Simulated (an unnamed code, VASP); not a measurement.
## Hg in VASP and in the unnamed code

```xyz
2
Lattice="3.2659 0.0000 0.0000 -1.6329 2.8283 0.0000 0.0000 0.0000 5.8260" Properties=species:S:1:pos:R:3 pbc="T T T"
Hg    0.0000    1.8855    1.4565
Hg    1.6329    0.9428    4.3695
```

Alike in both runs: functional PBE; k mesh 14 × 14 × 8; occupations fermi-dirac, width 0.05 eV; no spin polarisation.

The unnamed code relaxed the structure, and its values are those at the end. VASP's run is a single point on that final structure, the one shown.

|  | VASP | unnamed code |
| --- | --- | --- |
| version | VASP 6.6.1 | unnamed code |
| potentials or method | VASP PAW PBE potentials, release 64 (Hg), cutoff 520 eV | all-electron LAPW, non-relativistic |

The unnamed code gave:

```
pressure (GPa) : 0.0
```

What did VASP give for the same quantities?

Pressure (GPa): 1.8.

The unnamed code ran all-electron here, and VASP with PAW potentials.

Neither program's run includes spin-orbit coupling.

Run times:

- unnamed code: 5.2 min of wall time on 1 thread of an Arm Neoverse V1, started by `dft run input.yaml --threads 1 --pin off --max-ram 3072MiB --backend cpu --events-out ev --progress --plain --runs-dir out`.

Each time is that of a single run on a host shared with other jobs, which can slow it. The unnamed code's time covers its whole relaxation, of 9 steps. The unnamed code was a development build. These times show the scale of the cost.
